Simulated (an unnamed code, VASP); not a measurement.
# One calculation of AlNi3, two programs

File POSCAR:

```
AlNi3
1.0
    0.0000000000      2.8018887551      2.8018887551
    2.8018887551      0.0000000000      2.8018887551
    2.8018887551      2.8018887551      0.0000000000
Al Ni
1 3
Direct
    0.5000000000      0.5000000000      0.5000000000
    0.2500000000      0.2500000000      0.2500000000
    0.0642423792      0.0642423792     -0.0642423792
    0.7500000000      0.7500000000      0.7500000000
```

INCAR.step1

```
PREC = Accurate
ENCUT = 520
ISMEAR = 0
SIGMA = 0.15
LREAL = F
LASPH = T
NELM = 60
NBANDS = 24
GGA = PE
ALGO = Normal
EDIFF = 1E-4
LWAVE = T
LCHARG = F
```

INCAR.step2

```
PREC = Accurate
ENCUT = 520
EDIFF = 1E-7
ISMEAR = 0
SIGMA = 0.15
LREAL = F
LASPH = T
NELM = 60
ALGO = Normal
ISIF = 2
LWAVE = F
LCHARG = F
METAGGA = R2SCAN
LMIXTAU = T
NBANDS = 24
ISTART = 1
```

File KPOINTS:

```
regular mesh
0
Gamma
  14 14 14
```

Input for the unnamed code:

```yaml
crystal:
  lattice:
    - [0.0, 2.8018887551, 2.8018887551]
    - [2.8018887551, 0.0, 2.8018887551]
    - [2.8018887551, 2.8018887551, 0.0]
  atoms:
    - { symbol: Al, position: [0.5, 0.5, 0.5] }
    - { symbol: Ni, position: [0.25, 0.25, 0.25] }
    - { symbol: Ni, position: [0.0642423792, 0.0642423792, -0.0642423792] }
    - { symbol: Ni, position: [0.75, 0.75, 0.75] }
basis:
  ecutwfc: 500
kpoints:
  mp_grid: { grid: [14, 14, 14] }
hamiltonian:
  xc: r2scan
scf:
  occupations: { method: gaussian, width: 0.15 }
output:
  forces: true
  stress: true
  eigenvalues: true
```

Alike in both runs: task single point; functional r2SCAN; k mesh 14 × 14 × 14; occupations gaussian, width 0.15 eV; no spin polarisation.

|  | VASP | unnamed code |
| --- | --- | --- |
| version | VASP 6.6.1 | unnamed code |
| potentials or method | VASP PAW PBE potentials, release 64 (Al, Ni) | scalar-relativistic, plane waves, PAW |
| plane-wave cutoff (eV) | 520 | 500 |
| valence electrons in the cell | 33 | 57 |

|  | VASP | unnamed code | unnamed code less VASP |
| --- | --- | --- | --- |
| gap on the k mesh at the Fermi level (eV) | none | none | - |
| pressure (GPa) | 8.1 | 8.1 | -0.03 |
| traceless stress, the component that is largest in VASP (GPa) | -2.41 | -2.44 | -0.025 |
| rms of the force components (eV/Å) | 1.199 | 1.201 | +0.0022 |

VASP's potentials were made for PBE, not for r2SCAN. Atom by atom the forces differ by 0.002 eV/Å (rms over components). A gap of «none» marks a metal or a gap that the smearing closes. The functional is the same, so the differences come from potentials, cutoffs and numerics. VASP's potentials hold 33 valence electrons a cell and the unnamed code's 57, so a difference there can come from the potentials and not from the codes.

Cost of the runs:

|  | unnamed code | VASP |
| --- | --- | --- |
| wall time | 77 s | not given |
| run on | 1 thread | 1 core |
| processor | Arm Neoverse V2 | Intel Xeon Platinum 8559C (Emerald Rapids) |
| launch command | `dft run input.yaml --threads 1 --pin off --max-ram 2560MiB --backend cpu --events-out ev --progress --plain --runs-dir out` | `mpirun -np 1 vasp_std > vasp.out` |

Each run was timed once on a shared host, so it is rough. A run may also have computed things that aren't shown. The unnamed code was a development build. These times show the scale of the cost.
